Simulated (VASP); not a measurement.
Input of a VASP 6.6.1 run:

The input INCAR:

```
SYSTEM = Si11SnO23
PREC = Accurate
ENCUT = 520
EDIFF = 1E-6
ISMEAR = -1
SIGMA = 0.01
LREAL = Auto
LASPH = .TRUE.
NELM = 120
ALGO = Normal
ISIF = 2
LWAVE = .FALSE.
LCHARG = .FALSE.
GGA = PE
NBANDS = 121
GGA_COMPAT = .FALSE.
```

KPOINTS

```
regular mesh
0
G
  1 1 1
  0 0 0
```

Contents of POSCAR:

```
Si11SnO23
1.0
   -2.5104095100      4.3481568300      5.5092742100
    5.0208190300      0.0000000000      5.5092742100
    5.0208190300      8.6963136500      0.0000000000
Si O Sn
11 23 1
Direct
    0.4141687267      0.9483715488      0.0169542439
    0.9809456811      0.3674342899      0.3125946747
    0.0275084258     -0.0455171500      0.2621356752
    0.5014348009      0.5207032858     -0.0151029689
    0.1452503022      0.5178548294      0.4903477586
    0.5861580998      0.1025763605      0.2049055182
    0.3791967921      0.9330704366      0.5325183825
    0.9114525574      0.3961926469      0.8066380330
   -0.0458831218      0.0045123366      0.7463455518
    0.0575484932      0.5836216256      0.9751300916
    0.5146561961      0.1456108121      0.6887657675
    0.1314811779      0.3972046143      0.3872932088
    0.5397761912      1.0005938606      0.1006030259
    0.0871888174      0.7560282422      0.3925424594
    0.5439167852      0.3418262027      0.1310466206
    0.1918620571     -0.0681702650      0.1088622978
    0.7681494533      0.3904626899      0.4250778959
    0.3595924526      0.3812920713      0.5541890294
    0.8089564465      1.0010494853      0.2315187311
    0.5235865878      0.7291577369     -0.0080300229
    1.0524809585      0.1473827164      0.2890959127
    0.4304417738      0.0684618740      0.3636150659
    0.9680473360      0.5356046306      0.1543302620
    0.0076326365      0.4275985588      0.9187813850
    0.4878946008      0.9883130974      0.6264788712
   -0.0357190233      0.8019480834      0.8807466271
    0.1401458005     -0.0236487855      0.6053314418
    0.6738587907      0.4595667317      0.8476111365
    0.2928702517      0.5494661112      0.9523662034
    0.7466195554      1.0906231764      0.6926993808
    0.4747942955      0.7081166927      0.5361002522
    0.9775144812      0.1654870758      0.8116237542
    0.3982206004      0.1215066614      0.8618466028
    0.9776609788      0.5284259727      0.6411856750
    0.5319576932      0.5837983512      0.3691214062
```

Potentials or basis: VASP PAW PBE potentials, release 64 (Si, O, Sn_d).

Run with:

```sh
$ cat potpaw_PBE.64/Si/POTCAR potpaw_PBE.64/O/POTCAR potpaw_PBE.64/Sn_d/POTCAR > POTCAR
$ mpirun -np 1 vasp_gam > vasp.out
```

(1) Predict the pressure.

(2) Predict the largest force.

(3) Predict the band gap on the k mesh.

Results:

(1) -3.3 GPa.

(2) 0.087 eV/Å.

(3) 2.74 eV.

Caveat: the k points lie up to 0.92 Å⁻¹ apart; spin-orbit coupling is left out, which moves the levels of the heavy elements.

Timing: the PBE single point behind this (35 atoms in its input) took 2 min on one MPI rank of Intel Xeon 8481C. The host was shared with other jobs, which can slow a run.
